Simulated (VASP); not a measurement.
# Al5CrN6: relaxation of cell and atoms with PBE

The system is Al5CrN6.

```
Al Cr N
1.0
     3.29285    0.00000    0.00000
    -1.64642    2.85169    0.00000
     0.00000    0.00000   16.13159
Al Cr N
5 1 6
Cartesian
  0.0000 1.9011 13.4430
  1.6464 0.9506 10.7544
  0.0000 0.0000 8.0658
  0.0000 1.9011 5.3772
  1.6464 0.9506 2.6886
  0.0000 0.0000 0.0000
  0.0000 0.0000 12.0987
  0.0000 1.9011 9.4101
  1.6464 0.9506 6.7215
  0.0000 0.0000 4.0329
  0.0000 1.9011 1.3443
  1.6464 0.9506 14.7873
```

```json
{
 "Program": "VASP 6.6.1",
 "Task": "relaxation of cell and atoms",
 "Functional": "PBE",
 "Potentials or basis": "VASP PAW PBE potentials, release 64 (Al, Cr_pv, N)",
 "Cutoff": "600 eV",
 "k mesh": "6 × 6 × 1",
 "Occupations": "gaussian, width 0.1 eV",
 "Spin": "collinear spin, ferromagnetic start",
 "Starting moments": "[0.0, 0.0, 0.0, 0.0, 0.0, 3.0, 0.0, 0.0, 0.0, 0.0, 0.0, 0.0] μB",
 "Dipole correction": "no",
 "Further INCAR settings": "ALGO = Normal; EDIFF = 1e-07; IBRION = 2; EDIFFG = -0.04; NSW = 90; ISIF = 3"
}
```

```json
{"Relaxed volume": "8.43 Å³/atom", "Relaxed cell": "a = 2.869 Å, b = 2.869 Å, c = 14.197 Å, α = 90.00°, β = 90.00°, γ = 120.00°", "Space group after relaxing (to 0.1 Å)": "P-3m1 (No. 164)", "Energy gained by relaxing": "755.6 meV/atom", "Ionic steps": "14", "Pressure after relaxing": "-0.1 GPa", "Largest force after relaxing": "0.020 eV/Å", "Net moment": "1.31 μB per cell", "Site moments": "Al +0.00; Cr +1.24; N +0.00, -0.00, +0.01 (each value once) μB", "Valence electrons inside the program's atomic spheres": "Al 0.71; Cr 10.85; N 3.82, 3.83, 3.76 (each value once)"}
```

Forces in eV/Å, atoms in the order of the input:
```
Al   0.000  0.000  0.020
Al   0.000  0.000 -0.003
Al   0.000  0.000  0.000
Al   0.000  0.000  0.003
Al   0.000  0.000 -0.020
Cr   0.000  0.000  0.000
N    0.000  0.000 -0.019
N    0.000  0.000  0.020
N    0.000  0.000 -0.020
N    0.000  0.000  0.019
N    0.000  0.000 -0.005
N    0.000  0.000  0.005
```

Step by step:
```
step  energy change (eV)  largest force (eV/Å)  pressure (GPa)  volume (Å³)
   1              0.0000                0.4023          -43.11       151.48
   2             -7.3915                1.4143           45.50        88.55
   3             -8.9834                1.0658           -3.10       102.56
   4             -8.9964                1.0882           -0.33       101.44
   5             -8.9928                1.1061            1.91       100.58
   6             -9.0389                0.6771            2.38       100.32
   7             -9.0425                0.5072            2.25       100.37
   8             -9.0555                0.2547           -1.74       101.90
   9             -9.0583                0.1773           -0.61       101.44
  10             -9.0628                0.1211           -0.18       101.26
  11             -9.0647                0.1117            0.33       101.05
  12             -9.0669                0.0812            0.05       101.15
  13             -9.0669                0.0822            0.06       101.14
  14             -9.0674                0.0201           -0.11       101.21
```

Final structure:
```
CELL_PARAMETERS angstrom
2.86914 0.00000 0.00000
-1.43457 2.48475 0.00000
0.00000 0.00000 14.19684
ATOMIC_POSITIONS crystal
Al 0.33333 0.66667 0.83132
Al 0.66667 0.33333 0.66558
Al 0.00000 0.00000 0.50000
Al 0.33333 0.66667 0.33442
Al 0.66667 0.33333 0.16868
Cr 0.00000 0.00000 0.00000
N 0.00000 0.00000 0.74825
N 0.33333 0.66667 0.58272
N 0.66667 0.33333 0.41728
N 0.00000 0.00000 0.25175
N 0.33333 0.66667 0.08862
N 0.66667 0.33333 0.91138
```

Levels at points of the mesh, in eV from the Fermi level:
Spin up:
| k point | band 26 | band 27 | band 28 | band 29 | band 30 | band 31 | band 32 | band 33 |
| --- | --- | --- | --- | --- | --- | --- | --- | --- |
| (0.00, 0.00, 0.00) | -1.41 | -1.41 | -1.31 | -1.31 | -0.50 | 1.87 | 1.87 | 4.34 |
| (0.50, 0.00, 0.00) | -2.74 | -2.64 | -2.11 | -0.14 | 0.49 | 1.95 | 2.76 | 3.47 |
Spin down:
```tsv
k point	band 25	band 26	band 27	band 28	band 29	band 30	band 31	band 32
(0.00, 0.00, 0.00)	-1.48	-1.40	-1.40	-0.09	0.38	0.38	2.39	2.39
(0.50, 0.00, 0.00)	-2.87	-2.70	-2.63	-1.16	1.47	1.67	2.62	3.32
```

It took 47 min on 1 thread of Oxide Virtual Turin-like Processor, on a shared host, peak memory 0.4 GiB.

Caveat: the k points lie up to 0.44 Å⁻¹ apart in the final cell; the volume moved by over 15 % at a fixed basis, so the end points are rough; a cell with one magnetic atom can't hold antiferromagnetic order, which such compounds often take. With open d or f shells a metallic result of PBE can be an artefact of self-interaction; +U or a hybrid may open a gap.
